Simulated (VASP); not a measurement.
# Na4Au (C2) in VASP: single point with PBE

Aim: the single point of Na4Au with PBE.

All numbers are computed with VASP 6.6.1; they aren't measurements. Logs are shortened: lines on timing, memory, paths and dates and some standing lists are left out, and cuts for length are marked.

## Step 1: The cell of the first run

The structure is monoclinic, space group C2 (No. 5). Conventional cell: a = 9.497 Å, b = 6.966 Å, c = 6.419 Å, α = 90.00°, β = 132.18°, γ = 90.00°. Na (site symmetry 1) has 2 Au at 3.03 to 3.05 Å and 11 Na at 3.51 to 4.11 Å within 4.2 Å. Na (site symmetry 1) has 2 Au at 3.03 Å and 11 Na at 3.51 to 4.09 Å within 4.1 Å. Au (site symmetry 2) has 8 Na at 3.03 to 3.05 Å within 4.0 Å.

## Step 2: Single point, PBE

Input file INCAR:

```
SYSTEM = Na4Au
PREC = Accurate
ENCUT = 520
EDIFF = 1E-6
ISMEAR = 0
SIGMA = 0.1
LREAL = .False.
LASPH = .True.
NELM = 100
ALGO = Fast
ISIF = 2
LWAVE = .False.
LCHARG = .False.
GGA = PE
NBANDS = 28
```

Input file KPOINTS:

```
Automatic mesh
0
Gamma
  8 8 8
  0 0 0
```

Input file POSCAR:

```
Na4Au
1.0
    4.7769458896     -3.4831219590      0.0342866706
    4.7769458896      3.4831219590      0.0342866706
   -4.3746399924      0.0000000000      4.6971467708
Na Au
4 1
Direct
    0.8566748780      0.4979112528      0.4239414229
    0.1450902538      0.5013980544      0.0709276297
    0.4986019456      0.8549097462      0.9290723703
    0.5020887472      0.1433251220      0.5760585771
   -0.0004018203      1.0004018203      0.5000000000
```

Potentials or basis: VASP PAW PBE potentials, release 64 (Na_pv, Au).

Started as:

```
cat potpaw_PBE.64/Na_pv/POTCAR potpaw_PBE.64/Au/POTCAR > POTCAR
mpirun -np 1 vasp_std > vasp.out
```

OUTCAR:

```text
SYSTEM = Na4Au
   PREC = Accurate
   ENCUT = 520
   EDIFF = 1E-6
   ISMEAR = 0
   LREAL = .False.
   LASPH = .True.
   NELM = 100
   ISIF = 2
   GGA = PE

 ion  position               nearest neighbor table
   1  0.857  0.498  0.424-   5 3.03   5 3.05
   2  0.145  0.501  0.071-   5 3.03   5 3.03
   3  0.499  0.855  0.929-   5 3.03   5 3.03
   4  0.502  0.143  0.576-   5 3.03   5 3.05
   5  1.000  0.000  0.500-   2 3.03   3 3.03   2 3.03   3 3.03   4 3.03   1 3.03   1 3.05   4 3.05

  Warning from LATTYP: Got some problem with cell dimensions!
  Tried to take original basis but could not verify dimensions!
  LATTYP: Found a base centered monoclinic cell.
 ALAT       =     9.4970126767
 B/A-ratio  =     0.7335194924
 C/A-ratio  =     0.6758729789
 COS(beta)  =    -0.6714097436

  Lattice vectors:

 A1 = (  -0.4023058972,   3.4831219590,  -4.7314334414)
 A2 = (  -0.4023058972,  -3.4831219590,  -4.7314334414)
 A3 = (  -4.3746399924,   0.0000000000,   4.6971467708)

Analysis of symmetry for initial positions (statically):
=====================================================================
 Subroutine PRICEL returns:
 Original cell was already a primitive cell.

 Routine SETGRP: Setting up the symmetry group for a
 base centered monoclinic supercell.

 Subroutine GETGRP returns: Found  2 space group operations
 (whereof  2 operations were pure point group operations)
 out of a pool of  4 trial point group operations.

The static configuration has the point symmetry C_2 .

Analysis of symmetry for dynamics (positions and initial velocities):
=====================================================================
 Subroutine PRICEL returns:
 Original cell was already a primitive cell.

 Routine SETGRP: Setting up the symmetry group for a
 base centered monoclinic supercell.

 Subroutine GETGRP returns: Found  2 space group operations
 (whereof  2 operations were pure point group operations)
 out of a pool of  4 trial point group operations.

The dynamic configuration has the point symmetry C_2 .

 Subroutine INISYM returns: Found  2 space group operations
 (whereof  2 operations are pure point group operations),
 and found     1 'primitive' translations

----------------------------------------------------------------------------------------

                                     Primitive cell
[... 97 lines left out ...]
   EDIFF  = 0.1E-05   stopping-criterion for ELM
   LREAL  =      F    real-space projection
   EDIFFG = 0.1E-04   stopping-criterion for IOM
   NSW    =      0    number of steps for IOM
   IBRION =     -1    ionic relax: 0-MD 1-quasi-New 2-CG
   NFREE  =      0    steps in history (QN), initial steepest desc. (CG)
   ISIF   =      2    stress and relaxation
   ISYM   =      2    0-nonsym 1-usesym 2-fastsym
   POTIM  = 0.5000    time-step for ionic-motion
   TEBEG  =    0.0;   TEEND  =   0.0 temperature during run
   PSTRESS=    0.0 pullay stress
   NELECT =      39.0000    total number of electrons
   NUPDOWN=      -1.0000    fix difference up-down
   EMIN   =  10.00;   EMAX   =-10.00  energy-range for DOS
   EFERMI =   0.00;   METHOD = LEGACY
   ISMEAR =     0;   SIGMA  =   0.10  broadening in eV -4-tet -1-fermi 0-gaus
   EFERMI_NEDOS =   21; number of points for ismear=-14 and -15
   IALGO  =     68    algorithm
   IMIX   =      4    mixing-type and parameters
     AMIX     =   0.40;   BMIX     =  1.00
     AMIX_MAG =   1.60;   BMIX_MAG =  1.00
  volume/ion in A,a.u.               =      31.47       212.37
  Fermi-wavevector in a.u.,A,eV,Ry     =   1.028342  1.943284 14.387983  1.057487
  Thomas-Fermi vector in A             =   2.162333
   LORBIT       =      0    0 simple, 1 ext, 2 COOP (PROOUT), +10 PAW based schemes
   GGA     = PE    functional components
   LHFCALC =     F    Hartree Fock is set to
   AEXX    =    0.0000 exact exchange contribution
   IVDW    =     0    specifies the selected vdW correction
   LEPSILON=     F    determine dielectric tensor
   LRPA    =     F    only Hartree local field effects (RPA)
 non-spin polarized calculation
 RMM-DIIS sequential band-by-band and
 Gauss-broadening in eV      SIGMA  =   0.10
  energy-cutoff  :      520.00
  volume of cell :      157.35
 maximum number of plane-waves:      4261
 NGX is ok and might be reduce to    48

 number of electron      39.0000001 magnetization

 Free energy of the ion-electron system (eV)
  ---------------------------------------------------
  ext. energy  EPLUGINS =         0.00000000
  ---------------------------------------------------
  free energy    TOTEN  =        -9.22650006 eV

  energy without entropy =       -9.21486304  energy(sigma->0) =       -9.22068155

 E-fermi :   1.2480     XC(G=0):  -7.2624

 val. band max:        1.2464994063   @ k =   0.1250   0.0000   0.3750
 cond. band min:       1.2507909340   @ k =   0.1250   0.0000   0.5000
 fundamental gap:      0.0042915277
 Fermi energy:         1.2479922542

 k-point     1 :       0.0000    0.0000    0.0000
  band No.  band energies     occupation
      1     -23.4422      2.00000
      2     -23.4338      2.00000
      3     -23.4338      2.00000
      4     -23.4230      2.00000
      5     -23.4157      2.00000
      6     -23.4134      2.00000
[... 733 lines left out ...]
     27       6.4017      0.00000
     28       6.5987      0.00000

 [... further k-points ...]

------------------------ aborting loop because EDIFF is reached ----------------------------------------

  FORCE on cell =-STRESS in cart. coord.  units (eV):
  Direction    XX          YY          ZZ          XY          YZ          ZX
  --------------------------------------------------------------------------------------
  -------------------------------------------------------------------------------------
  Total       -0.0259108      0.0280464      0.0168897      0.0000000      0.0000000     -0.0072504
  in kB       -0.2638241      0.2855694      0.1719709      0.0000000      0.0000000     -0.0738235
  external PRESSURE =       0.0645721 kB  Pullay stress =       0.0000000 kB

 VOLUME and BASIS-vectors are now :
 -----------------------------------------------------------------------------
  energy-cutoff  :      520.00
  volume of cell :      157.35
      direct lattice vectors                 reciprocal lattice vectors
     4.776945890 -3.483121959  0.034286671     0.103974348 -0.143549381  0.096835454
     4.776945890  3.483121959  0.034286671     0.103974348  0.143549381  0.096835454
    -4.374639992  0.000000000  4.697146771    -0.001517915  0.000000000  0.211481505

 POSITION                                       TOTAL-FORCE (eV/Angst)
 -----------------------------------------------------------------------------------
      4.61619     -1.24962      2.03776        -0.001629      0.001597     -0.000827
      2.77796      1.24106      0.35532         0.003452      0.001286      0.003878
      2.40129      1.24106      4.41040        -0.003452      0.001286     -0.003878
      0.56306     -1.24962      2.72796         0.001629      0.001597      0.000827
      2.58963     -3.48032      2.38286         0.000000     -0.005766     -0.000000
 -----------------------------------------------------------------------------------
    total drift:                                0.000000      0.000195     -0.000000

  FREE ENERGIE OF THE ION-ELECTRON SYSTEM (eV)
  ---------------------------------------------------
  free  energy   TOTEN  =        -9.2265000628 eV

  energy  without entropy=       -9.2148630427  energy(sigma->0) =       -9.22068155
```

OSZICAR:

```text
N       E                     dE             d eps       ncg     rms          rms(c)
DAV:   1     0.350826591364E+03    0.35083E+03   -0.19590E+04  8400   0.141E+03
DAV:   2     0.159782815628E+02   -0.33485E+03   -0.32390E+03  8492   0.386E+02
DAV:   3    -0.891784450635E+01   -0.24896E+02   -0.24569E+02  9352   0.121E+02
DAV:   4    -0.945268764429E+01   -0.53484E+00   -0.53383E+00  9444   0.182E+01
DAV:   5    -0.946475818747E+01   -0.12071E-01   -0.12070E-01  9728   0.284E+00    0.320E+00
RMM:   6    -0.929339843934E+01    0.17136E+00   -0.30473E-01  8778   0.240E+00    0.113E+00
RMM:   7    -0.923510804049E+01    0.58290E-01   -0.57770E-02  8783   0.128E+00    0.522E-01
RMM:   8    -0.922611838350E+01    0.89897E-02   -0.18534E-02  9732   0.792E-01    0.189E-01
RMM:   9    -0.922655375757E+01   -0.43537E-03   -0.46450E-03 10517   0.422E-01    0.147E-01
RMM:  10    -0.922648298001E+01    0.70778E-04   -0.86837E-04 12575   0.196E-01    0.277E-02
RMM:  11    -0.922651173739E+01   -0.28757E-04   -0.33274E-04 11986   0.937E-02    0.341E-02
RMM:  12    -0.922649788835E+01    0.13849E-04   -0.63793E-05  8554   0.411E-02    0.867E-03
RMM:  13    -0.922649996357E+01   -0.20752E-05   -0.15771E-05 10358   0.209E-02    0.692E-03
RMM:  14    -0.922650006279E+01   -0.99218E-07   -0.21003E-06  6990   0.815E-03
   1 F= -.92265001E+01 E0= -.92206816E+01  d E =-.116370E-01
```

stdout:

```text
POSCAR found type information on POSCAR NaAu
 POSCAR found :  2 types and       5 ions
 scaLAPACK will be used
 LDA part: xc-table for (Slater+PW92), standard interpolation
 POSCAR, INCAR and KPOINTS ok, starting setup
 FFT: planning ... GRIDC
 FFT: planning ... GRID_SOFT
 FFT: planning ... GRID
 WAVECAR not read
 entering main loop
```

Run time: 12 min. Hardware: 1 thread of Intel Xeon (Emerald Rapids), shared host; peak memory 0.7 GiB.

Results:

```yaml
Free_energy: -9.2265 eV
Pressure: 0.0 GPa
Largest_force: 0.006 eV/Å
Band_gap_on_the_k_mesh: zero (an odd number of electrons rules out a gap without spin polarisation)
```

Forces in eV/Å, atoms in the order of the input:
```
Na  -0.002  0.002 -0.001
Na   0.003  0.001  0.004
Na  -0.003  0.001 -0.004
Na   0.002  0.002  0.001
Au   0.000 -0.006  0.000
```

Caveat: spin-orbit coupling is left out, which moves the levels of the heavy elements.
